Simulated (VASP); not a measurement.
The system is TaN (rocksalt type).

```
CELL_PARAMETERS angstrom
0.00000 2.15443 2.15443
2.15443 0.00000 2.15443
2.15443 2.15443 0.00000
ATOMIC_POSITIONS crystal
Ta 0.00000 0.00000 0.00000
N 0.50000 0.50000 0.50000
```

* Program: VASP 6.6.1
* Task: relaxation of cell and atoms
* Functional: PBEsol
* Potentials or basis: VASP PAW PBE potentials, release 64 (Ta_pv, N)
* Cutoff: 600 eV
* k mesh: 15 × 15 × 15
* Occupations: fermi-dirac, width 0.08 eV
* Spin: no spin polarisation

At the start: pressure 19.4 GPa; volume 10.00 Å³/atom.

Where does the relaxation end?

Over 4 steps the energy falls by 28.9 meV/atom and the volume is 10.50 Å³/atom (+5.0 %); space group Fm-3m (No. 225, to 0.1 Å) before and after.

The path:
| step | energy change (eV) | largest force (eV/Å) | pressure (GPa) | volume (Å³) |
| --- | --- | --- | --- | --- |
| 1 | 0.0000 | 0.0000 | 19.39 | 20.00 |
| 2 | 0.2553 | 0.0000 | -33.06 | 23.71 |
| 3 | -0.0576 | 0.0000 | -0.79 | 21.04 |
| 4 | -0.0577 | 0.0000 | -0.06 | 21.00 |

Final structure:
```yaml
crystal:
  lattice:
    - [0.00000, 2.18980, 2.18980]
    - [2.18980, 0.00000, 2.18980]
    - [2.18980, 2.18980, 0.00000]
  atoms:
    - { symbol: Ta, position: [0.00000, 0.00000, 0.00000] }
    - { symbol: N, position: [0.50000, 0.50000, 0.50000] }
```

Caveat: the highest band is partly filled, so the run has too few bands; the PAW data sets were made with another functional, which shifts forces and pressure a little.

Run time: the PBEsol cell relaxation behind this (2 atoms in its input) took 89 s on one MPI rank of Intel Xeon 8481C. The command was `mpirun -np 1 vasp_std > vasp.out`. The host was shared with other jobs.
